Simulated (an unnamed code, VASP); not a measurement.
## One calculation of Sn, two programs

Contents of INCAR:

```
SYSTEM = Sn
PREC = Accurate
ENCUT = 500
EDIFF = 1E-6
ISMEAR = 0
SIGMA = 0.1
LREAL = .FALSE.
LASPH = .TRUE.
NELM = 120
ALGO = Normal
ISIF = 2
LWAVE = .FALSE.
LCHARG = .FALSE.
GGA = PE
NBANDS = 21
GGA_COMPAT = .FALSE.
```

Contents of KPOINTS:

```
regular mesh
0
G
  14 14 14
  0 0 0
```

The input POSCAR:

```
Sn
1.0
   -2.9401404553      2.9401404553      1.5993019889
    2.9401404553     -2.9401404553      1.5993019889
    2.9401404553      2.9401404553     -1.5993019889
Sn
2
Direct
    0.7500000000      0.2500000000      0.5000000000
   -0.0016000125     -0.0281973813      0.0165978465
```

Input for the unnamed code:

```yaml
crystal:
  lattice:
    - [-2.9401404553, 2.9401404553, 1.5993019889]
    - [2.9401404553, -2.9401404553, 1.5993019889]
    - [2.9401404553, 2.9401404553, -1.5993019889]
  atoms:
    - { symbol: Sn, position: [0.75, 0.25, 0.5] }
    - { symbol: Sn, position: [-0.0016000125, -0.0281973813, 0.0165978465] }
basis:
  ecutwfc: 420
kpoints:
  mp_grid: { grid: [14, 14, 14] }
hamiltonian:
  xc: pbe
scf:
  occupations: { method: gaussian, width: 0.1 }
output:
  forces: true
  stress: true
  eigenvalues: true
```

Change from the starting cell: one atom moved.

Alike in both runs: task single point; functional PBE; k mesh 14 × 14 × 14; occupations gaussian, width 0.1 eV; no spin polarisation.

|  | VASP | unnamed code |
| --- | --- | --- |
| version | VASP 6.6.1 | unnamed code |
| potentials or method | VASP PAW PBE potentials, release 64 (Sn_d) | scalar-relativistic, plane waves, PAW |
| plane-wave cutoff (eV) | 500 | 420 |
| valence electrons in the cell | 28 | 28 |

|  | VASP | unnamed code | unnamed code less VASP |
| --- | --- | --- | --- |
| gap on the k mesh at the Fermi level (eV) | none | none | - |
| pressure (GPa) | 1.7 | 1.7 | +0.05 |
| traceless stress, the component that is largest in VASP (GPa) | 0.78 | 0.78 | +0.003 |
| rms of the force components (eV/Å) | 0.246 | 0.246 | -0.0004 |

Atom by atom the forces differ by 0.000 eV/Å (rms over components). A gap of «none» marks a metal or a gap that the smearing closes.
